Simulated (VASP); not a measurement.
# Sc4GeSe (I4/mmm) in VASP: a series of runs, part 2 of 2

VASP 6.6.1.

**3. Single point, PBE**

This run uses another cell than the first one, of 28.32 Å³/atom.

INCAR

```
PREC = Accurate
ENCUT = 520
EDIFF = 1E-6
ISMEAR = 0
SIGMA = 0.1
LREAL = False
LASPH = True
NELM = 80
ALGO = Normal
ISIF = 2
LWAVE = False
LCHARG = False
GGA = PE
NBANDS = 41
```

KPOINTS

```
regular mesh
0
Gamma
  8 8 8
```

POSCAR

```
Sc4GeSe
1.0
   -4.0140487764      4.0140487764      2.6362998352
    4.0140487764     -4.0140487764      2.6362998352
    4.0140487764      4.0140487764     -2.6362998352
Sc Ge Se
4 1 1
Direct
    0.0000000000      0.3186154362      0.3186154362
    0.0000000000      0.6813845638      0.6813845638
    0.3186154362      0.0000000000      0.3186154362
    0.6813845638      0.0000000000      0.6813845638
    0.5000000000      0.5000000000      0.0000000000
    0.0000000000      0.0000000000      0.0000000000
```

Potentials or basis: VASP PAW PBE potentials, release 64 (Sc_sv, Ge_d, Se).

Command:

```bash
> cat potpaw_PBE.64/Sc_sv/POTCAR potpaw_PBE.64/Ge_d/POTCAR potpaw_PBE.64/Se/POTCAR > POTCAR
> mpirun -np 1 vasp_std > vasp.out
```

OUTCAR:

```text
PREC = Accurate
   ENCUT = 520
   EDIFF = 1E-6
   ISMEAR = 0
   LREAL = False
   LASPH = True
   NELM = 80
   ISIF = 2
   GGA = PE

 ion  position               nearest neighbor table
   1  0.000  0.319  0.319-   6 2.56   2 2.91   4 3.35   4 3.35   3 3.35   3 3.35
   2  0.000  0.681  0.681-   6 2.56   1 2.91   3 3.35   3 3.35   4 3.35   4 3.35
   3  0.319  0.000  0.319-   6 2.56   4 2.91   2 3.35   2 3.35   1 3.35   1 3.35
   4  0.681  0.000  0.681-   6 2.56   3 2.91   1 3.35   1 3.35   2 3.35   2 3.35
   5  0.500  0.500  0.000-   6 2.64   6 2.64
   6  0.000  0.000  0.000-   1 2.56   2 2.56   3 2.56   4 2.56   5 2.64   5 2.64

  LATTYP: Found a body centered tetragonal cell.
 ALAT       =     8.0280975528
 C/A-ratio  =     0.6567682612

  Lattice vectors:

 A1 = (  -4.0140487764,   4.0140487764,   2.6362998352)
 A2 = (   4.0140487764,  -4.0140487764,   2.6362998352)
 A3 = (   4.0140487764,   4.0140487764,  -2.6362998352)

Analysis of symmetry for initial positions (statically):
=====================================================================
 Subroutine PRICEL returns:
 Original cell was already a primitive cell.
[... 182 lines left out ...]
 fundamental gap:      0.0211661483
 Fermi energy:         3.1707340609

 k-point     1 :       0.0000    0.0000    0.0000
  band No.  band energies     occupation
      1     -46.7730      2.00000
      2     -46.7388      2.00000
      3     -46.7207      2.00000
      4     -46.7207      2.00000
      5     -25.5249      2.00000
      6     -25.4838      2.00000
[... 1045 lines left out ...]
     40       4.7381      0.00000
     41       4.8328      0.00000

 [... further k-points ...]

------------------------ aborting loop because EDIFF is reached ----------------------------------------

  FORCE on cell =-STRESS in cart. coord.  units (eV):
  Direction    XX          YY          ZZ          XY          YZ          ZX
  --------------------------------------------------------------------------------------
  -------------------------------------------------------------------------------------
  Total        0.0913649      0.0913649      0.0251973      0.0000000      0.0000000      0.0000000
  in kB        0.8615287      0.8615287      0.2375992      0.0000000      0.0000000      0.0000000
  external PRESSURE =       0.6535522 kB  Pullay stress =       0.0000000 kB

 VOLUME and BASIS-vectors are now :
 -----------------------------------------------------------------------------
  energy-cutoff  :      520.00
  volume of cell :      169.91
      direct lattice vectors                 reciprocal lattice vectors
    -4.014048776  4.014048776  2.636299835     0.000000000  0.124562512  0.189659762
     4.014048776 -4.014048776  2.636299835     0.124562512  0.000000000  0.189659762
     4.014048776  4.014048776 -2.636299835     0.124562512  0.124562512  0.000000000

 POSITION                                       TOTAL-FORCE (eV/Angst)
 -----------------------------------------------------------------------------------
      2.55788      0.00000      0.00000         0.015625     -0.000000     -0.000000
      5.47022      0.00000      0.00000        -0.015625     -0.000000      0.000000
      0.00000      2.55788      0.00000         0.000000      0.015625     -0.000000
      0.00000      5.47022      0.00000         0.000000     -0.015625      0.000000
      0.00000      0.00000      2.63630         0.000000     -0.000000      0.000000
      0.00000      0.00000      0.00000         0.000000     -0.000000     -0.000000
 -----------------------------------------------------------------------------------
    total drift:                                0.000000      0.000000      0.000000

  FREE ENERGIE OF THE ION-ELECTRON SYSTEM (eV)
  ---------------------------------------------------
  free  energy   TOTEN  =       -32.1794686600 eV

  energy  without entropy=      -32.1319478791  energy(sigma->0) =      -32.15570827
```

OSZICAR:

```text
N       E                     dE             d eps       ncg     rms          rms(c)
DAV:   1     0.119790956421E+04    0.11979E+04   -0.27947E+04  5371   0.220E+03
DAV:   2     0.107492514571E+03   -0.10904E+04   -0.10695E+04  6270   0.846E+02
DAV:   3    -0.252110637992E+02   -0.13270E+03   -0.12730E+03  7783   0.297E+02
DAV:   4    -0.353647786444E+02   -0.10154E+02   -0.97444E+01  7532   0.760E+01
DAV:   5    -0.358300926205E+02   -0.46531E+00   -0.45687E+00  7948   0.167E+01    0.118E+01
DAV:   6    -0.325693423141E+02    0.32608E+01   -0.10803E+01  7259   0.228E+01    0.409E+00
DAV:   7    -0.322337753433E+02    0.33557E+00   -0.10529E+00  7692   0.772E+00    0.204E+00
DAV:   8    -0.321825767913E+02    0.51199E-01   -0.22495E-01  7596   0.291E+00    0.670E-01
DAV:   9    -0.321796674004E+02    0.29094E-02   -0.34207E-02  7708   0.148E+00    0.198E-01
DAV:  10    -0.321793833806E+02    0.28402E-03   -0.50178E-03  7852   0.517E-01    0.955E-02
DAV:  11    -0.321794577138E+02   -0.74333E-04   -0.75917E-04  7828   0.213E-01    0.391E-02
DAV:  12    -0.321794725102E+02   -0.14796E-04   -0.89147E-05  7308   0.776E-02    0.130E-02
DAV:  13    -0.321794694411E+02    0.30691E-05   -0.30463E-05  7028   0.426E-02    0.397E-03
DAV:  14    -0.321794686600E+02    0.78113E-06   -0.40229E-06  5443   0.159E-02
   1 F= -.32179469E+02 E0= -.32155708E+02  d E =-.475208E-01
```

stdout:

```text
POSCAR found type information on POSCAR ScGeSe
 POSCAR found :  3 types and       6 ions
 scaLAPACK will be used
 LDA part: xc-table for (Slater+PW92), standard interpolation
 POSCAR, INCAR and KPOINTS ok, starting setup
 FFT: planning ... GRIDC
 FFT: planning ... GRID_SOFT
 FFT: planning ... GRID
 WAVECAR not read
 entering main loop
```

Wall time 7.9 min (1 thread of Intel Xeon 8259CL, shared host); peak memory 0.58 GiB.

What came out:

```yaml
Free_energy: -32.1795 eV
Pressure: 0.1 GPa
Largest_force: 0.016 eV/Å
Band_gap_on_the_k_mesh: zero (bands 32 and 33 overlap by 0.46 eV)
```

Forces in eV/Å, atoms in the order of the input:
```
Sc   0.016  0.000  0.000
Sc  -0.016  0.000  0.000
Sc   0.000  0.016  0.000
Sc   0.000 -0.016  0.000
Ge   0.000  0.000  0.000
Se   0.000  0.000  0.000
```

Levels at points of the mesh, in eV from the Fermi level:
```
           k point  band 30  band 31  band 32  band 33  band 34  band 35
(0.00, 0.00, 0.00)    -0.48    -0.46     0.03     0.04     0.34     0.34
(0.50, 0.00, 0.00)    -0.71    -0.39    -0.15    -0.02     0.33     0.51
(0.50, 0.50, 0.00)    -0.58    -0.40    -0.32    -0.29     0.34     0.61
(0.50, 0.50, 0.50)    -0.43     0.05     0.13     0.50     0.50     0.70
```

**4. Single point, PBE, collinear spin**

This run uses another cell than the first one, of 28.33 Å³/atom.

INCAR

```
ALGO     = Normal         # electronic algorithm
EDIFF    = 1E-7           # SCF threshold, eV
ENCUT    = 520            # plane-wave cutoff, eV
GGA      = PE             # functional
ISIF     = 2              # what is computed and relaxed
ISMEAR   = 0              # smearing method
ISPIN    = 2              # spin polarisation
LASPH    = T              # aspherical terms in the spheres
LCHARG   = T              # write CHGCAR
LELF     = T              # ELF
LMAXMIX  = 4              # l up to which the mixer works
LORBIT   = 11             # projections on sites
LREAL    = F              # projectors in reciprocal space
LVHAR    = T            
LWAVE    = F              # write WAVECAR
MAGMOM   = 1 1 1 1 0 0    # initial moments
NBANDS   = 45             # bands
NELM     = 150            # most SCF steps
PREC     = Accurate       # precision mode
SIGMA    = 0.1            # smearing width, eV
```

KPOINTS

```
k-points
0
Gamma
  4 4 4
```

POSCAR

```
Sc4GeSe
1.0
   -3.9914585061      3.9914585061      2.6669503028
    3.9914585061     -3.9914585061      2.6669503028
    3.9914585061      3.9914585061     -2.6669503028
Sc Ge Se
4 1 1
Direct
    0.0000000000      0.3187234987      0.3187234987
    0.0000000000      0.6812765013      0.6812765013
    0.3187234987      0.0000000000      0.3187234987
    0.6812765013      0.0000000000      0.6812765013
    0.5000000000      0.5000000000      0.0000000000
    0.0000000000      0.0000000000      0.0000000000
```

Command:

```bash
> cat potpaw_PBE.64/Sc_sv/POTCAR potpaw_PBE.64/Ge_d/POTCAR potpaw_PBE.64/Se/POTCAR > POTCAR
> mpirun -np 1 vasp_std > vasp.out
```

It took 7.7 min on 1 thread of Intel Xeon 8259CL, shared host; peak memory 0.5 GiB.

It converged, with:

- Free energy: -32.1348 eV
- Pressure: 0.2 GPa
- Largest force: 0.025 eV/Å
- Band gap on the k mesh: zero (filled and empty bands overlap)
- Net moment: 0.00 μB per cell
- Valence electrons inside the program's atomic spheres: Sc 9.35; Ge 12.09; Se 4.04

Forces on the atoms (eV/Å):
```
Sc   0.025  0.000  0.000
Sc  -0.025  0.000  0.000
Sc   0.000  0.025  0.000
Sc   0.000 -0.025  0.000
Ge   0.000  0.000  0.000
Se   0.000  0.000  0.000
```

Stress tensor (GPa, compression positive):
```
0.28 0.00 0.00
0.00 0.28 0.00
0.00 0.00 0.07
```

Levels at points of the mesh, in eV from the Fermi level:
Spin up:
```
           k point  band 28  band 29  band 30  band 31  band 32  band 33  band 34  band 35  band 36  band 37
(0.00, 0.00, 0.00)    -0.91    -0.91    -0.51    -0.46     0.03     0.06     0.28     0.28     1.06     1.06
(0.50, 0.00, 0.00)    -1.62    -1.05    -0.79    -0.39    -0.20    -0.05     0.34     0.49     0.79     1.15
(0.50, 0.50, 0.00)    -1.03    -0.95    -0.60    -0.41    -0.31    -0.27     0.32     0.58     1.23     1.38
(0.50, 0.50, 0.50)    -1.60    -1.60    -0.46     0.06     0.13     0.51     0.51     0.68     0.78     1.11
```
Spin down:
```
           k point  band 29  band 30  band 31  band 32  band 33  band 34  band 35  band 36
(0.00, 0.00, 0.00)    -0.91    -0.51    -0.46     0.03     0.06     0.28     0.28     1.06
(0.50, 0.00, 0.00)    -1.05    -0.79    -0.39    -0.20    -0.05     0.34     0.49     0.79
(0.50, 0.50, 0.00)    -0.95    -0.60    -0.41    -0.31    -0.27     0.32     0.58     1.23
(0.50, 0.50, 0.50)    -1.60    -0.46     0.06     0.13     0.51     0.51     0.68     0.78
```

**5. Overview**

| task | spin | cell | k mesh | cutoff (eV) | gap on the mesh (eV) | pressure (GPa) | largest force (eV/Å) |
| --- | --- | --- | --- | --- | --- | --- | --- |
| relaxation of cell and atoms | off | relaxed from a = 5.579 Å, angles 105.4, 105.4, 118.0°, 6 atoms, atomic positions A | 4 × 4 × 4 | 600 | none | 0.0 | 0.03 |
| single point | off | a = 6.259 Å, angles 100.2, 100.2, 130.2°, 6 atoms, atomic positions B | 8 × 8 × 8 | 520 | none | 0.1 | 0.02 |
| single point | collinear | a = 6.243 Å, angles 100.5, 100.5, 129.4°, 6 atoms, atomic positions C | 4 × 4 × 4 | 520 | none | 0.2 | 0.03 |

Alike in all rows: level PBE; potentials or basis VASP PAW PBE potentials, release 64 (Sc_sv, Ge_d, Se); smearing gaussian 0.1 eV.

Caveats: the volume moved by over 15 % at a fixed basis, so the end points are rough (at least some runs).

Total energies depend on the potentials used, so only differences within one code and one set of settings carry meaning.

The gap in the log of VASP goes by the Fermi energy; the results here count the filled bands.